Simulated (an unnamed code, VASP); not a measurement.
**MgSe in VASP and in the unnamed code**

The input INCAR:

```
  PREC = Accurate
  ENCUT = 520
  EDIFF = 1E-8
  ISMEAR = -1
  SIGMA = 0.01
  LREAL = False
  LASPH = True
  NELM = 120
  ALGO = Normal
  ISIF = 2
  LWAVE = False
  LCHARG = False
  GGA = PE
  LEFG = True
  NBANDS = 16
  GGA_COMPAT = False
```

KPOINTS

```
Automatic mesh
0
Gamma
  7 7 4
```

File POSCAR:

```
MgSe
1.0
    4.3042621002      0.0000000000      0.0000000000
   -2.1521310501      3.7276003233      0.0000000000
    0.0000000000      0.0000000000      6.9504129063
Mg Se
2 2
Direct
    0.6666666667      0.3333333333      0.4983122400
    0.3333333333      0.6666666667      0.9983122400
    0.6666666667      0.3333333333      0.8766877600
    0.3333333333      0.6666666667      0.3766877600
```

Input for the unnamed code:

```yaml
crystal:
  lattice:
    - [4.3042621002, 0.0, 0.0]
    - [-2.1521310501, 3.7276003233, 0.0]
    - [0.0, 0.0, 6.9504129063]
  atoms:
    - { symbol: Mg, position: [0.6666666667, 0.3333333333, 0.49831224] }
    - { symbol: Mg, position: [0.3333333333, 0.6666666667, 0.99831224] }
    - { symbol: Se, position: [0.6666666667, 0.3333333333, 0.87668776] }
    - { symbol: Se, position: [0.3333333333, 0.6666666667, 0.37668776] }
kpoints:
  mp_grid: { grid: [7, 7, 4] }
scf:
  occupations: { method: fermi_dirac, width: 0.01 }
hamiltonian:
  xc: pbe
  pseudopotentials: { kind: all_electron, datasets: crystal }
output:
  forces: true
  stress: true
  eigenvalues: true
  efg: { contact_densities: true }
```

Change from the starting cell: volume scaled by 1.06, crystal datasets.

Alike in both runs: task electric field gradients; functional PBE; k mesh 7 × 7 × 4; occupations fermi-dirac, width 0.01 eV; no spin polarisation.

```csv
,VASP,unnamed code
version,VASP 6.6.1,unnamed code
potentials or method,"VASP PAW PBE potentials, release 64 (Mg, Se), cutoff 520 eV","all-electron PAW with datasets made for the crystal, scalar-relativistic"
```

VASP gave:

```
gap on the k mesh at the Fermi level (eV)            : 2.41
pressure (GPa)                                       : -1.5
size of Vzz on the site where it differs most (V/Å²) : 0.8
```

Task: Estimate the unnamed code's values.

Result: gap on the k mesh at the Fermi level (eV): 2.41; pressure (GPa): -1.4; size of Vzz on the site where it differs most (V/Å²): 0.8.

The unnamed code ran all-electron here, and VASP with PAW potentials.

How long it took:

- unnamed code: 10 s of wall time on 1 thread of an Intel Xeon Platinum 8488C (Sapphire Rapids), started by `dft run input.yaml --threads 1 --pin off --max-ram 6144MiB --backend cpu --events-out ev --progress --plain --runs-dir out`.

Each run was timed once on a shared host, so it is rough. A run may also have computed things that aren't shown. The unnamed code was a development build. These times show the scale of the cost.
